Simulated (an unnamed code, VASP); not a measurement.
**MgO in VASP and in the unnamed code**

POSCAR

```
MgO
1.0
    3.4840796175      0.0000000000      0.0000000000
   -1.7420398087      3.1204931674      0.0000000000
    0.0000000000      0.0000000000      4.1853171403
Mg O
2 2
Direct
    0.6645678189      0.3291356379      0.7500000000
    0.3354321811      0.6708643621      0.2500000000
    0.6640155868      0.3280311737      0.2500000000
    0.3359844132      0.6719688263      0.7500000000
```

INCAR.step1

```
PREC = Accurate
ENCUT = 520
EDIFF = 1E-5
ISMEAR = 0
SIGMA = 0.01
LREAL = F
LASPH = T
NELM = 60
ALGO = Normal
ISIF = 2
LWAVE = T
LCHARG = F
GGA = PE
NBANDS = 16
```

The input INCAR.step2:

```
PREC = Accurate
ENCUT = 520
EDIFF = 1E-6
ISMEAR = 0
SIGMA = 0.01
LREAL = F
LASPH = T
NELM = 60
ALGO = Normal
ISIF = 2
LWAVE = F
LCHARG = F
GGA = PE
LHFCALC = T
HFSCREEN = 0.2079
PRECFOCK = Normal
ISTART = 1
NBANDS = 16
```

The input KPOINTS:

```
regular mesh
0
Gamma
  6 6 4
```

Input for the unnamed code:

```yaml
crystal:
  lattice:
    - [3.4840796175, 0.0, 0.0]
    - [-1.7420398087, 3.1204931674, 0.0]
    - [0.0, 0.0, 4.1853171403]
  atoms:
    - { symbol: Mg, position: [0.6645678189, 0.3291356379, 0.75] }
    - { symbol: Mg, position: [0.3354321811, 0.6708643621, 0.25] }
    - { symbol: O, position: [0.6640155868, 0.3280311737, 0.25] }
    - { symbol: O, position: [0.3359844132, 0.6719688263, 0.75] }
kpoints:
  mp_grid: { grid: [6, 6, 4] }
  band_path:
    path:
      - [0.0, 0.0, 0.0]
      - [0.5, 0.0, 0.0]
      - [0.3333333333, 0.3333333333, 0.0]
      - [0.0, 0.0, 0.5]
      - [0.5, 0.0, 0.5]
      - [0.3333333333, 0.3333333333, 0.5]
    npoints: 1
hamiltonian:
  xc: hse06
scf:
  occupations: { method: fixed }
  n_extra_bands: 5
output:
  forces: true
  stress: true
  eigenvalues: true
```

Change from the starting cell: uniaxial_y strain +3.4%.

Alike in both runs: task single point; functional HSE06; k mesh 6 × 6 × 4; no spin polarisation.

|  | VASP | unnamed code |
| --- | --- | --- |
| version | VASP 6.6.1 | unnamed code |
| potentials or method | VASP PAW PBE potentials, release 64 (Mg, O) | plane waves, PAW |
| plane-wave cutoff (eV) | 520 | 420 |
| occupations | gaussian, width 0.01 eV | fixed |
| valence electrons in the cell | 16 | 32 |

```csv
,VASP,unnamed code,unnamed code less VASP
gap on the k mesh at the Fermi level (eV),4.85,4.88,+0.030
pressure (GPa),-4.5,-4.3,+0.20
"traceless stress, the component that is largest in VASP (GPa)",-2.01,-2.02,-0.007
```

VASP's potentials hold 16 valence electrons a cell and the unnamed code's 32, so a difference there can come from the potentials and not from the codes. The unnamed code's warnings: stress exchange threshold loose, stress scf threshold loose.

How long it took:

- unnamed code: 23 s of wall time on 4 threads of an Arm Neoverse V1, started by `dft run input.yaml --threads 4 --pin off --max-ram 4608MiB --backend cpu --events-out ev --progress --plain --runs-dir out`.

Each time is that of a single run on a host shared with other jobs, which can slow it. A time includes anything else that the run computed. The unnamed code was a development build. These times show the scale of the cost.
